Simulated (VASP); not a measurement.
# PtSe2 in VASP: single point with PBE+D3(BJ)

Aim: the single point of PtSe2 with PBE+D3(BJ).

Everything below comes from runs of VASP 6.6.1. Logs are shortened: lines on timing, memory, paths and dates and some standing lists are left out, and cuts for length are marked.

## Step 1: The cell of the first run

The cell holds a slab with vacuum, 6 atoms: a = 3.706 Å, b = 3.706 Å, c = 22.800 Å, α = 90.00°, β = 90.00°, γ = 120.00°.

## Step 2: Single point, PBE+D3(BJ)

The input, INCAR:

```
SYSTEM = PtSe2
PREC = Accurate
ENCUT = 400
EDIFF = 1E-6
ISMEAR = 0
SIGMA = 0.05
LREAL = .False.
LASPH = .True.
NELM = 120
ALGO = Normal
ISIF = 2
LWAVE = .False.
LCHARG = .False.
LDIPOL = .True.
IDIPOL = 3
DIPOL = 0.5 0.5 0.415
GGA = PE
IVDW = 12
NBANDS = 31
GGA_COMPAT = .False.
NELMDL = -8
```

The input, KPOINTS:

```
Automatic mesh
0
Gamma
  9 9 1
  0 0 0
```

The input, POSCAR:

```
PtSe2
1.0
    3.7062873557      0.0000000000      0.0000000000
   -1.8531436778      3.2097390037      0.0000000000
    0.0000000000      0.0000000000     22.7998504960
Pt Se
2 4
Direct
    0.0000000000      0.0000000000      0.2554824921
    0.4444444444     -0.4444444444      0.5739023541
    0.3333333333      0.6666666667      0.3135952689
    0.6666666667      0.3333333333      0.1973697152
    0.7777777778      0.2222222222      0.6320151309
    1.1111111111     -0.1111111111      0.5157895772
```

Potentials or basis: VASP PAW PBE potentials, release 64 (Pt, Se).

Launch:

```sh
$ cat potpaw_PBE.64/Pt/POTCAR potpaw_PBE.64/Se/POTCAR > POTCAR
$ mpirun -np 1 vasp_std > vasp.out
```

OUTCAR:

```text
SYSTEM = PtSe2
   PREC = Accurate
   ENCUT = 400
   EDIFF = 1E-6
   ISMEAR = 0
   LREAL = .False.
   LASPH = .True.
   NELM = 120
   ISIF = 2
   GGA = PE
   IVDW = 12
   NELMDL = -8
 IVDW          = 12

 ion  position               nearest neighbor table
   1  0.000  0.000  0.255-   3 2.52   3 2.52   3 2.52   4 2.52   4 2.52   4 2.52
   2  0.444  0.556  0.574-   5 2.52   5 2.52   5 2.52   6 2.52   6 2.52   6 2.52
   3  0.333  0.667  0.314-   1 2.52   1 2.52   1 2.52
   4  0.667  0.333  0.197-   1 2.52   1 2.52   1 2.52
   5  0.778  0.222  0.632-   2 2.52   2 2.52   2 2.52
   6  0.111  0.889  0.516-   2 2.52   2 2.52   2 2.52

  LATTYP: Found a hexagonal cell.
 ALAT       =     3.7062873557
 C/A-ratio  =     6.1516683160

  Lattice vectors:

 A1 = (   3.7062873557,   0.0000000000,   0.0000000000)
 A2 = (  -1.8531436778,   3.2097390037,   0.0000000000)
 A3 = (   0.0000000000,   0.0000000000,  22.7998504960)

Analysis of symmetry for initial positions (statically):
=====================================================================
 Subroutine PRICEL returns:
 Original cell was already a primitive cell.

 Routine SETGRP: Setting up the symmetry group for a
 hexagonal supercell.

 Subroutine GETGRP returns: Found  4 space group operations
 (whereof  2 operations were pure point group operations)
 out of a pool of 24 trial point group operations.

The static configuration has the point symmetry C_1h.
 The point group associated with its full space group is C_2h.

Analysis of symmetry for dynamics (positions and initial velocities):
=====================================================================
 Subroutine PRICEL returns:
 Original cell was already a primitive cell.

 Routine SETGRP: Setting up the symmetry group for a
 hexagonal supercell.

 Subroutine GETGRP returns: Found  4 space group operations
 (whereof  2 operations were pure point group operations)
 out of a pool of 24 trial point group operations.

The dynamic configuration has the point symmetry C_1h.
 The point group associated with its full space group is C_2h.

 Subroutine INISYM returns: Found  4 space group operations
 (whereof  2 operations are pure point group operations),
 and found     1 'primitive' translations

----------------------------------------------------------------------------------------

                                     Primitive cell

  volume of cell :     271.2319

  direct lattice vectors                    reciprocal lattice vectors
     3.706287356  0.000000000  0.000000000     0.269811783  0.155775906  0.000000000
    -1.853143678  3.209739004  0.000000000     0.000000000  0.311551811  0.000000000
     0.000000000  0.000000000 22.799850496     0.000000000  0.000000000  0.043859937

  length of vectors
     3.706287356  3.706287356 22.799850496     0.311551811  0.311551811  0.043859937

  position of ions in fractional coordinates (direct lattice)
     0.000000000  0.000000000  0.255482492
     0.444444444  0.555555556  0.573902354
     0.333333333  0.666666667  0.313595269
     0.666666667  0.333333333  0.197369715
     0.777777778  0.222222222  0.632015131
     0.111111111  0.888888889  0.515789577

  ion indices of the primitive-cell ions
   primitive index   ion index
                 1           1
                 2           2
                 3           3
                 4           4
                 5           5
                 6           6

----------------------------------------------------------------------------------------

 KPOINTS: Automatic mesh

Automatic generation of k-mesh.
 Grid dimensions read from file:
 generate k-points for:    9    9    1

 Generating k-lattice:

  Cartesian coordinates                     Fractional coordinates (reciprocal lattice)
     0.029979087  0.017308434  0.000000000     0.111111111 -0.000000000  0.000000000
     0.000000000  0.034616868  0.000000000     0.000000000  0.111111111  0.000000000
     0.000000000  0.000000000  0.043859937     0.000000000  0.000000000  1.000000000

  Length of vectors
     0.034616868  0.034616868  0.043859937

  Shift w.r.t. Gamma in fractional coordinates (k-lattice)
     0.000000000  0.000000000  0.000000000

 Subroutine IBZKPT returns following result:
 ===========================================

 Found     25 irreducible k-points:

 Following reciprocal coordinates:
            Coordinates               Weight
  0.000000  0.000000  0.000000      1.000000
  0.111111  0.000000  0.000000      4.000000
 -0.111111  0.111111  0.000000      2.000000
  0.222222  0.000000  0.000000      4.000000
 -0.222222  0.222222  0.000000      2.000000
  0.333333  0.000000  0.000000      4.000000
[... 16 lines left out ...]
 -0.222222 -0.444444  0.000000      4.000000
  0.444444  0.333333  0.000000      4.000000
   k-points           NKPTS =     25   k-points in BZ     NKDIM =     25   number of bands    NBANDS=     31
   number of dos      NEDOS =    301   number of ions     NIONS =      6
   total plane-waves  NPLWV =  86400
   dimension x,y,z NGX =    24 NGY =   24 NGZ =  150
   dimension x,y,z NGXF=    48 NGYF=   48 NGZF=  300
   ions per type =               2   4
   NGX,Y,Z   is equivalent  to a cutoff of  10.77, 10.77, 10.94 a.u.
   NGXF,Y,Z  is equivalent  to a cutoff of  21.53, 21.53, 21.87 a.u.
 SYSTEM =  PtSe2
   PREC   = accura    normal or accurate (medium, high low for compatibility)
   ISTART =      0    job   : 0-new  1-cont  2-samecut
   ICHARG =      2    charge: 1-file 2-atom 10-const
   ISPIN  =      1    spin polarized calculation?
   LNONCOLLINEAR =      F non collinear calculations
   LSORBIT =      F    spin-orbit coupling
   LASPH  =      T    aspherical Exc in radial PAW
   ENCUT  =  400.0 eV  29.40 Ry    5.42 a.u.   6.04  6.04 37.18*2*pi/ulx,y,z
   NELM   =    120;   NELMIN=  2; NELMDL= -8     # of ELM steps
   EDIFF  = 0.1E-05   stopping-criterion for ELM
   LREAL  =      F    real-space projection
   EDIFFG = 0.1E-04   stopping-criterion for IOM
   NSW    =      0    number of steps for IOM
   IBRION =     -1    ionic relax: 0-MD 1-quasi-New 2-CG
   NFREE  =      0    steps in history (QN), initial steepest desc. (CG)
   ISIF   =      2    stress and relaxation
   ISYM   =      2    0-nonsym 1-usesym 2-fastsym
   POTIM  = 0.5000    time-step for ionic-motion
   TEBEG  =    0.0;   TEEND  =   0.0 temperature during run
   PSTRESS=    0.0 pullay stress
   NELECT =      44.0000    total number of electrons
   NUPDOWN=      -1.0000    fix difference up-down
   EMIN   =  10.00;   EMAX   =-10.00  energy-range for DOS
   EFERMI =   0.00;   METHOD = LEGACY
   ISMEAR =     0;   SIGMA  =   0.05  broadening in eV -4-tet -1-fermi 0-gaus
   EFERMI_NEDOS =   21; number of points for ismear=-14 and -15
   IALGO  =     38    algorithm
   IMIX   =      4    mixing-type and parameters
     AMIX     =   0.40;   BMIX     =  1.00
     AMIX_MAG =   1.60;   BMIX_MAG =  1.00
  volume/ion in A,a.u.               =      45.21       305.06
  Fermi-wavevector in a.u.,A,eV,Ry     =   0.892851  1.687243 10.846322  0.797182
  Thomas-Fermi vector in A             =   2.014853
   LORBIT       =      0    0 simple, 1 ext, 2 COOP (PROOUT), +10 PAW based schemes
   GGA     = PE    functional components
   LHFCALC =     F    Hartree Fock is set to
   AEXX    =    0.0000 exact exchange contribution
   IVDW    =    12    specifies the selected vdW correction
   LEPSILON=     F    determine dielectric tensor
   LRPA    =     F    only Hartree local field effects (RPA)
 non-spin polarized calculation
 Gauss-broadening in eV      SIGMA  =   0.05
  energy-cutoff  :      400.00
  volume of cell :      271.23
 maximum number of plane-waves:      4986
   NGX = 13   NGY = 13   NGZ = 75

 dipolmoment           0.000000      0.000000      0.000005 electrons x Angstroem

 number of electron      43.9999999 magnetization

 dipolmoment           0.000000      0.000000     -0.000001 electrons x Angstroem

 Free energy of the ion-electron system (eV)
  ---------------------------------------------------
  ext. energy  EPLUGINS =         0.00000000
  ---------------------------------------------------
  free energy    TOTEN  =       -28.57726724 eV

  energy without entropy =      -28.57726724  energy(sigma->0) =      -28.57726724

 E-fermi :  -0.4124     XC(G=0):  -5.6279

 val. band max:       -0.6735831375   @ k =   0.0000   0.0000   0.0000
 cond. band min:       0.6096795772   @ k =   0.2222   0.0000   0.0000
 fundamental gap:      1.2832627147
 Fermi energy:        -0.4123535849

 k-point     1 :       0.0000    0.0000    0.0000
  band No.  band energies     occupation
      1     -14.7253      2.00000
      2     -14.7203      2.00000
      3     -12.9647      2.00000
      4     -12.9530      2.00000
      5      -5.8622      2.00000
      6      -5.8013      2.00000
[... 23 lines left out ...]
     30       4.8656      0.00000
     31       4.9305      0.00000

 k-point     2 :       0.1111    0.0000    0.0000
  band No.  band energies     occupation
      1     -14.5928      2.00000
      2     -14.5879      2.00000
      3     -12.9701      2.00000
      4     -12.9593      2.00000
      5      -5.8052      2.00000
      6      -5.7958      2.00000
[... 23 lines left out ...]
     30       5.5712      0.00000
     31       5.6004      0.00000

 k-point     3 :      -0.1111    0.1111    0.0000
  band No.  band energies     occupation
      1     -14.5928      2.00000
      2     -14.5879      2.00000
      3     -12.9701      2.00000
      4     -12.9594      2.00000
      5      -5.8054      2.00000
      6      -5.7959      2.00000
[... 703 lines left out ...]
     30       6.9458      0.00000
     31       7.2017      0.00000

 k-point    24 :       0.4444    0.3333    0.0000
  band No.  band energies     occupation
      1     -13.1744      2.00000
      2     -13.1721      2.00000
      3     -13.0514      2.00000
      4     -13.0490      2.00000
      5      -6.2793      2.00000
      6      -6.2750      2.00000
[... 23 lines left out ...]
     30       6.9558      0.00000
     31       7.3312      0.00000

 [... further k-points ...]

------------------------ aborting loop because EDIFF is reached ----------------------------------------

 vacuum level on the upper side and lower side of the slab       (xc-potential included)        -0.168        -0.167

 Edisp (eV)   -1.92226

 E8    (eV) :    -0.8568

  FORCE on cell =-STRESS in cart. coord.  units (eV):
  Direction    XX          YY          ZZ          XY          YZ          ZX
  --------------------------------------------------------------------------------------
  -------------------------------------------------------------------------------------
  Total      -0.15312    -0.15216    -0.58803     0.00083     0.00275    -0.00477
  in kB      -0.90451    -0.89883    -3.47349     0.00492     0.01627    -0.02819
  external pressure =       -1.76 kB  Pullay stress =        0.00 kB

 VOLUME and BASIS-vectors are now :
 -----------------------------------------------------------------------------
  energy-cutoff  :      400.00
  volume of cell :      271.23
      direct lattice vectors                 reciprocal lattice vectors
     3.706287356  0.000000000  0.000000000     0.269811783  0.155775906  0.000000000
    -1.853143678  3.209739004  0.000000000     0.000000000  0.311551811  0.000000000
     0.000000000  0.000000000 22.799850496     0.000000000  0.000000000  0.043859937

 POSITION                                       TOTAL-FORCE (eV/Angst)
 -----------------------------------------------------------------------------------
      0.00000      0.00000      5.82496        -0.000421      0.000243      0.026697
      0.61771      1.78319     13.08489         0.000421     -0.000243     -0.026697
     -0.00000      2.13983      7.14993         0.000071     -0.000041      0.057872
      1.85314      1.06991      4.50000         0.000667     -0.000385      0.004656
      2.47086      0.71328     14.40985        -0.000667      0.000385     -0.004656
     -1.23543      2.85310     11.75993        -0.000071      0.000041     -0.057872
 -----------------------------------------------------------------------------------
    total drift:                               -0.000001      0.000000      0.000004

  FREE ENERGIE OF THE ION-ELECTRON SYSTEM (eV)
  ---------------------------------------------------
  free  energy   TOTEN  =       -30.4995317541 eV

  energy  without entropy=      -30.4995317541  energy(sigma->0) =      -30.49953175

 vacuum level on the upper side and lower side of the slab         4.858         4.861
```

Run time: 2.4 min. Hardware: 1 thread of Intel Xeon Platinum 8375C at 2.90GHz (Ice Lake), shared host; peak memory 0.34 GiB.

What came out:

| Property | Result |
| --- | --- |
| Free energy | -30.4995 eV |
| Largest force | 0.058 eV/Å |
| Band gap on the k mesh | 1.28 eV, indirect (least direct gap 1.45 eV) |
| Dispersion energy per atom | -0.320 eV |

Forces in eV/Å, atoms in the order of the input:
```
Pt   0.000  0.000  0.027
Pt   0.000  0.000 -0.027
Se   0.000  0.000  0.058
Se   0.001  0.000  0.005
Se  -0.001  0.000 -0.005
Se   0.000  0.000 -0.058
```

Levels at points of the mesh, in eV from the valence-band top:
```tsv
k point	band 18	band 19	band 20	band 21	band 22	band 23	band 24	band 25	band 26	band 27
(0.00, 0.00, 0.00)	-0.53	0.00	0.00	0.00	0.00	2.95	2.95	2.96	2.96	4.40
```

Caveat: spin-orbit coupling is left out, which moves the levels of the heavy elements.
